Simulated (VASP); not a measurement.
# Cd3TeSe2 (P6/mmm) in VASP: single point with PBE

Aim: the single point of Cd3TeSe2 with PBE.

Everything below comes from runs of VASP 6.6.1. Logs are shortened: lines on timing, memory, paths and dates and some standing lists are left out, and cuts for length are marked.

## Step 1: The cell of the first run

The structure is hexagonal, space group P6/mmm (No. 191). Conventional cell: a = 7.271 Å, b = 7.271 Å, c = 3.696 Å, α = 90.00°, β = 90.00°, γ = 120.00°. Cd (site symmetry mmm) has 4 Se at 2.80 Å and 6 Cd at 3.64 to 3.70 Å within 3.7 Å. Te (site symmetry 6/mmm) has 2 Te at 3.70 Å and 12 Cd at 4.08 Å and 6 Se at 4.20 Å within 4.9 Å. Within 3.7 Å of Se (site symmetry -6m2) lie 6 Cd at 2.80 Å and 2 Se at 3.70 Å.

## Step 2: Single point, PBE

File INCAR:

```
SYSTEM = Cd3TeSe2
  PREC = Accurate
  ENCUT = 500
  EDIFF = 1E-6
  ISMEAR = 0
  SIGMA = 0.1
  LREAL = .False.
  LASPH = .True.
  NELM = 120
  ALGO = Normal
  ISIF = 2
  LWAVE = .False.
  LCHARG = .False.
  GGA = PE
  NBANDS = 36
  GGA_COMPAT = .False.
```

File KPOINTS:

```
regular mesh
0
Gamma
  6 6 10
  0 0 0
```

File POSCAR:

```
Cd3TeSe2
1.0
    7.2709705899     -0.0000000034      0.0000000000
   -3.6354852920      6.2968452427      0.0000000000
    0.0000000000      0.0000000000      3.6960371683
Cd Te Se
3 1 2
Direct
    0.5000000000      0.0000000000      0.5000000000
    0.5000000000      0.5000000000      0.5000000000
    0.0000000000      0.5000000000      0.5000000000
    0.0000000000      0.0000000000      0.0000000000
    0.3333333333      0.6666666667      0.0000000000
    0.6666666667      0.3333333333      0.0000000000
```

Potentials or basis: VASP PAW PBE potentials, release 64 (Cd, Te, Se).

On the command line:

```console
> cat potpaw_PBE.64/Cd/POTCAR potpaw_PBE.64/Te/POTCAR potpaw_PBE.64/Se/POTCAR > POTCAR
> mpirun -np 1 vasp_std > vasp.out
```

OUTCAR:

```text
SYSTEM = Cd3TeSe2
   PREC = Accurate
   ENCUT = 500
   EDIFF = 1E-6
   ISMEAR = 0
   LREAL = .False.
   LASPH = .True.
   NELM = 120
   ISIF = 2
   GGA = PE

 ion  position               nearest neighbor table
   1  0.500  0.000  0.500-   5 2.80   6 2.80   5 2.80   6 2.80   2 3.64   2 3.64   3 3.64   3 3.64

   2  0.500  0.500  0.500-   5 2.80   6 2.80   5 2.80   6 2.80   1 3.64   1 3.64   3 3.64   3 3.64

   3  0.000  0.500  0.500-   5 2.80   6 2.80   5 2.80   6 2.80   1 3.64   1 3.64   2 3.64   2 3.64

   4  0.000  0.000  0.000-
   5  0.333  0.667  0.000-   1 2.80   1 2.80   3 2.80   3 2.80   2 2.80   2 2.80
   6  0.667  0.333  0.000-   1 2.80   1 2.80   3 2.80   3 2.80   2 2.80   2 2.80

  LATTYP: Found a hexagonal cell.
 ALAT       =     7.2709705899
 C/A-ratio  =     0.5083278941

  Lattice vectors:

 A1 = (   7.2709705899,  -0.0000000034,   0.0000000000)
 A2 = (  -3.6354852920,   6.2968452427,   0.0000000000)
 A3 = (   0.0000000000,   0.0000000000,   3.6960371683)

Analysis of symmetry for initial positions (statically):
=====================================================================
 Subroutine PRICEL returns:
 Original cell was already a primitive cell.

 Routine SETGRP: Setting up the symmetry group for a
 hexagonal supercell.

 Subroutine GETGRP returns: Found 24 space group operations
 (whereof 24 operations were pure point group operations)
 out of a pool of 24 trial point group operations.

The static configuration has the point symmetry D_6h.

Analysis of symmetry for dynamics (positions and initial velocities):
=====================================================================
 Subroutine PRICEL returns:
 Original cell was already a primitive cell.

 Routine SETGRP: Setting up the symmetry group for a
 hexagonal supercell.

 Subroutine GETGRP returns: Found 24 space group operations
 (whereof 24 operations were pure point group operations)
 out of a pool of 24 trial point group operations.

The dynamic configuration has the point symmetry D_6h.

 Subroutine INISYM returns: Found 24 space group operations
 (whereof 24 operations are pure point group operations),
 and found     1 'primitive' translations

----------------------------------------------------------------------------------------

                                     Primitive cell

  volume of cell :     169.2200

  direct lattice vectors                    reciprocal lattice vectors
     7.270970590 -0.000000003  0.000000000     0.137533220  0.079404842  0.000000000
    -3.635485292  6.296845243  0.000000000     0.000000000  0.158809684  0.000000000
     0.000000000  0.000000000  3.696037168     0.000000000  0.000000000  0.270560050

  length of vectors
     7.270970590  7.270970590  3.696037168     0.158809684  0.158809684  0.270560050

  position of ions in fractional coordinates (direct lattice)
     0.500000000  1.000000000  0.500000000
     0.500000000  0.500000000  0.500000000
     0.000000000  0.500000000  0.500000000
     0.000000000  0.000000000  0.000000000
     0.333333333  0.666666667  0.000000000
     0.666666667  0.333333333  0.000000000

  ion indices of the primitive-cell ions
   primitive index   ion index
                 1           1
                 2           2
                 3           3
                 4           4
                 5           5
                 6           6

----------------------------------------------------------------------------------------

 KPOINTS: regular mesh

Automatic generation of k-mesh.
 Grid dimensions read from file:
 generate k-points for:    6    6   10

 Generating k-lattice:

  Cartesian coordinates                     Fractional coordinates (reciprocal lattice)
     0.022922203  0.013234140  0.000000000     0.166666667  0.000000000  0.000000000
     0.000000000  0.026468281  0.000000000    -0.000000000  0.166666667  0.000000000
     0.000000000  0.000000000  0.027056005     0.000000000  0.000000000  0.100000000

  Length of vectors
     0.026468281  0.026468281  0.027056005

  Shift w.r.t. Gamma in fractional coordinates (k-lattice)
     0.000000000  0.000000000  0.000000000

 Subroutine IBZKPT returns following result:
 ===========================================

 Found     42 irreducible k-points:

 Following reciprocal coordinates:
            Coordinates               Weight
  0.000000  0.000000  0.000000      1.000000
  0.166667  0.000000  0.000000      6.000000
  0.333333 -0.000000  0.000000      6.000000
  0.500000 -0.000000  0.000000      3.000000
  0.166667  0.166667  0.000000      6.000000
  0.333333  0.166667  0.000000     12.000000
[... 16 lines left out ...]
  0.166667  0.000000  0.300000     12.000000
  0.333333 -0.000000  0.300000     12.000000
 [... further k-points ...]
   k-points           NKPTS =     42   k-points in BZ     NKDIM =     42   number of bands    NBANDS=     36
   number of dos      NEDOS =    301   number of ions     NIONS =      6
   total plane-waves  NPLWV =  81648
   dimension x,y,z NGX =    54 NGY =   54 NGZ =   28
   dimension x,y,z NGXF=   108 NGYF=  108 NGZF=   56
   ions per type =               3   1   2
   NGX,Y,Z   is equivalent  to a cutoff of  12.35, 12.35, 12.59 a.u.
   NGXF,Y,Z  is equivalent  to a cutoff of  24.69, 24.69, 25.19 a.u.
 SYSTEM =  Cd3TeSe2
   PREC   = accura    normal or accurate (medium, high low for compatibility)
   ISTART =      0    job   : 0-new  1-cont  2-samecut
   ICHARG =      2    charge: 1-file 2-atom 10-const
   ISPIN  =      1    spin polarized calculation?
   LNONCOLLINEAR =      F non collinear calculations
   LSORBIT =      F    spin-orbit coupling
   LASPH  =      T    aspherical Exc in radial PAW
   ENCUT  =  500.0 eV  36.75 Ry    6.06 a.u.  13.26 13.26  6.74*2*pi/ulx,y,z
   NELM   =    120;   NELMIN=  2; NELMDL= -5     # of ELM steps
   EDIFF  = 0.1E-05   stopping-criterion for ELM
   LREAL  =      F    real-space projection
   EDIFFG = 0.1E-04   stopping-criterion for IOM
   NSW    =      0    number of steps for IOM
   IBRION =     -1    ionic relax: 0-MD 1-quasi-New 2-CG
   NFREE  =      0    steps in history (QN), initial steepest desc. (CG)
   ISIF   =      2    stress and relaxation
   ISYM   =      2    0-nonsym 1-usesym 2-fastsym
   POTIM  = 0.5000    time-step for ionic-motion
   TEBEG  =    0.0;   TEEND  =   0.0 temperature during run
   PSTRESS=    0.0 pullay stress
   NELECT =      54.0000    total number of electrons
   NUPDOWN=      -1.0000    fix difference up-down
   EMIN   =  10.00;   EMAX   =-10.00  energy-range for DOS
   EFERMI =   0.00;   METHOD = LEGACY
   ISMEAR =     0;   SIGMA  =   0.10  broadening in eV -4-tet -1-fermi 0-gaus
   EFERMI_NEDOS =   21; number of points for ismear=-14 and -15
   IALGO  =     38    algorithm
   IMIX   =      4    mixing-type and parameters
     AMIX     =   0.40;   BMIX     =  1.00
     AMIX_MAG =   1.60;   BMIX_MAG =  1.00
  volume/ion in A,a.u.               =      28.20       190.33
  Fermi-wavevector in a.u.,A,eV,Ry     =   1.118722  2.114078 17.028220  1.251539
  Thomas-Fermi vector in A             =   2.255355
   LORBIT       =      0    0 simple, 1 ext, 2 COOP (PROOUT), +10 PAW based schemes
   GGA     = PE    functional components
   LHFCALC =     F    Hartree Fock is set to
   AEXX    =    0.0000 exact exchange contribution
   IVDW    =     0    specifies the selected vdW correction
   LEPSILON=     F    determine dielectric tensor
   LRPA    =     F    only Hartree local field effects (RPA)
 non-spin polarized calculation
 Gauss-broadening in eV      SIGMA  =   0.10
  energy-cutoff  :      500.00
  volume of cell :      169.22
 maximum number of plane-waves:      4324
 NGX is ok and might be reduce to    54

 number of electron      54.0000029 magnetization

 Free energy of the ion-electron system (eV)
  ---------------------------------------------------
  ext. energy  EPLUGINS =         0.00000000
  ---------------------------------------------------
  free energy    TOTEN  =       -12.77185832 eV

  energy without entropy =      -12.75727173  energy(sigma->0) =      -12.76456503

 E-fermi :   2.5581     XC(G=0):  -9.3667

 val. band max:        2.5279441487   @ k =   0.5000  -0.0000   0.5000
 cond. band min:       2.5628841747   @ k =   0.1667   0.0000   0.4000
 fundamental gap:      0.0349400260
 Fermi energy:         2.5581304083

 k-point     1 :       0.0000    0.0000    0.0000
  band No.  band energies     occupation
      1     -11.3668      2.00000
      2     -10.7438      2.00000
      3      -7.3852      2.00000
      4      -6.4526      2.00000
      5      -6.3360      2.00000
      6      -6.3170      2.00000
[... 28 lines left out ...]
     35       8.4989      0.00000
     36       9.2307      0.00000

 k-point     2 :       0.1667    0.0000    0.0000
  band No.  band energies     occupation
      1     -11.3339      2.00000
      2     -10.7861      2.00000
      3      -7.3821      2.00000
      4      -6.4311      2.00000
      5      -6.3246      2.00000
      6      -6.3052      2.00000
[... 28 lines left out ...]
     35       8.4850      0.00000
     36       9.2048      0.00000

 k-point     3 :       0.3333   -0.0000    0.0000
  band No.  band energies     occupation
      1     -11.2473      2.00000
      2     -10.8911      2.00000
      3      -7.3768      2.00000
      4      -6.3746      2.00000
      5      -6.2994      2.00000
      6      -6.2906      2.00000
[... 28 lines left out ...]
     35       8.5529      0.00000
     36       9.1558      0.00000
[... 742 lines left out ...]
 k-point    23 :       0.1667    0.0000    0.3000
  band No.  band energies     occupation
      1     -10.8444      2.00000
      2     -10.7200      2.00000
      3      -6.9129      2.00000
      4      -6.4605      2.00000
      5      -6.3062      2.00000
      6      -6.2481      2.00000
[... 28 lines left out ...]
     35       8.2531      0.00000
     36       9.0792      0.00000

 k-point    24 :       0.3333   -0.0000    0.3000
  band No.  band energies     occupation
      1     -10.8192      2.00000
      2     -10.7386      2.00000
      3      -6.9261      2.00000
      4      -6.4748      2.00000
      5      -6.2943      2.00000
      6      -6.2729      2.00000
[... 28 lines left out ...]
     35       8.0721      0.00000
     36       8.8042      0.00000

 [... further k-points ...]

------------------------ aborting loop because EDIFF is reached ----------------------------------------

  FORCE on cell =-STRESS in cart. coord.  units (eV):
  Direction    XX          YY          ZZ          XY          YZ          ZX
  --------------------------------------------------------------------------------------
  -------------------------------------------------------------------------------------
  Total        0.1961600      0.1961600      0.2863017      0.0000000     -0.0000000     -0.0000000
  in kB        1.8572451      1.8572451      2.7107082      0.0000000     -0.0000000     -0.0000000
  external PRESSURE =       2.1417328 kB  Pullay stress =       0.0000000 kB

 VOLUME and BASIS-vectors are now :
 -----------------------------------------------------------------------------
  energy-cutoff  :      500.00
  volume of cell :      169.22
      direct lattice vectors                 reciprocal lattice vectors
     7.270970590 -0.000000003  0.000000000     0.137533220  0.079404842  0.000000000
    -3.635485292  6.296845243  0.000000000     0.000000000  0.158809684  0.000000000
     0.000000000  0.000000000  3.696037168     0.000000000  0.000000000  0.270560050

 POSITION                                       TOTAL-FORCE (eV/Angst)
 -----------------------------------------------------------------------------------
      3.63549     -0.00000      1.84802        -0.000000      0.000000      0.000000
      1.81774      3.14842      1.84802        -0.000000      0.000000      0.000000
     -1.81774      3.14842      1.84802        -0.000000      0.000000      0.000000
      0.00000      0.00000      0.00000        -0.000000      0.000000      0.000000
      0.00000      4.19790      0.00000        -0.000000      0.000000      0.000000
      3.63549      2.09895      0.00000         0.000000     -0.000000      0.000000
 -----------------------------------------------------------------------------------
    total drift:                                0.000000      0.000000      0.000000

  FREE ENERGIE OF THE ION-ELECTRON SYSTEM (eV)
  ---------------------------------------------------
  free  energy   TOTEN  =       -12.7718583240 eV

  energy  without entropy=      -12.7572717293  energy(sigma->0) =      -12.76456503
```

Wall time 3.7 min (1 thread of Intel Xeon 8481C, shared host); peak memory 0.4 GiB.

What came out:

```
Free energy            : -12.7719 eV
Pressure               : 0.2 GPa
Band gap on the k mesh : zero (bands 27 and 28 overlap by 1.28 eV)
```

Caveat: spin-orbit coupling is left out, which moves the levels of the heavy elements.

The gap in the log of VASP goes by the Fermi energy; the results here count the filled bands.